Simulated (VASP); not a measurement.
AlB2N3:

```xyz
6
Lattice="-1.3554 1.3554 5.9445 1.3554 -1.3554 5.9445 1.3554 1.3554 -5.9445" Properties=species:S:1:pos:R:3 pbc="T T T"
B     0.0000    0.0000    9.8019
B     0.0000    0.0000    2.0871
N     1.3554    0.0000    2.9722
N     0.0000    1.3554    1.2153
N     0.0000    1.3554    4.7292
Al    0.0000    0.0000    5.9445
```

Base run:

```yaml
Program: VASP 6.6.1
Functional: PBE
Potentials_or_basis: VASP PAW PBE potentials, release 64 (B, N, Al)
Cutoff: 520 eV
k_mesh: 12 × 12 × 12
Occupations: fermi-dirac, width 0.02 eV
Spin: no spin polarisation
```

Its results: band gap on the k mesh 3.25 eV (least direct gap 3.61 eV); pressure 4.7 GPa; largest force 0.268 eV/Å.

Q: The run is repeated on the same cell with these changes: functional from PBE to r2SCAN; occupations from fermi-dirac, width 0.02 eV to gaussian, width 0.01 eV. What comes out?

A: Band gap on the k mesh 3.82 eV (least direct gap 4.17 eV); pressure 0.4 GPa; largest force 0.039 eV/Å.

Caveats: the cell stands under pressure (at least some runs); the PAW data sets were made with another functional, which shifts forces and pressure a little (at least some runs).

A k mesh can miss the band edges.

Wall time of the runs with 6 atoms in the input: PBE single point, 11 min; r2SCAN single point, 35 min. They ran on one MPI rank of Intel Xeon 8259CL. Launch command: `mpirun -np 1 vasp_std > vasp.out`. This isn't a like-for-like benchmark. The hosts were shared with other jobs, which can slow a run.
